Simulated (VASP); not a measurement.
Wanted: the native input for a VASP 6.6.1 run.

```yaml
Task: single point
Functional: PBE
Potentials_or_basis: VASP PAW PBE potentials, release 64 (Fe, Co)
Cutoff: 600 eV
k_mesh: 16 × 16 × 16
Occupations: gaussian, width 0.05 eV
Spin: no spin polarisation
Dipole_correction: no
Further_INCAR_settings: ALGO = Normal; EDIFF = 1e-06; NBANDS = 16
```

The structure of FeCo (Wairauite) lies in POSCAR:

```
FeCo
1.0
    2.7968289155      0.0000000000      0.0000000000
    0.0000000000      2.7968289155      0.0000000000
    0.0000000000      0.0000000000      2.7968289155
Fe Co
1 1
Direct
    0.5000000000      0.5000000000      0.5000000000
    0.0000000000      0.0000000000      0.0000000000
```

This cell differs from its parent crystal: volume scaled by 1.040.

The input as run:

INCAR

```
SYSTEM = FeCo
ALGO = Normal
EDIFF = 1E-6
ENCUT = 600
GGA = PE
GGA_COMPAT = .FALSE.
ISIF = 2
ISMEAR = 0
LASPH = .TRUE.
LCHARG = .FALSE.
LREAL = .FALSE.
LWAVE = .FALSE.
NBANDS = 16
NELM = 120
PREC = Accurate
SIGMA = 0.05
```

KPOINTS

```
k-points
0
G
  16 16 16
  0 0 0
```

Potentials or basis: VASP PAW PBE potentials, release 64 (Fe, Co).

Launch:

```sh
$ cat potpaw_PBE.64/Fe/POTCAR potpaw_PBE.64/Co/POTCAR > POTCAR
$ mpirun -np 1 vasp_std > vasp.out
```

Results of the run:

```json
{"Pressure": "-9.7 GPa"}
```

Caveat: the run has no spin polarisation.

Run time: 94 s on 1 thread of Intel Xeon 8259CL, with other jobs on the host, peak memory 0.2 GiB.
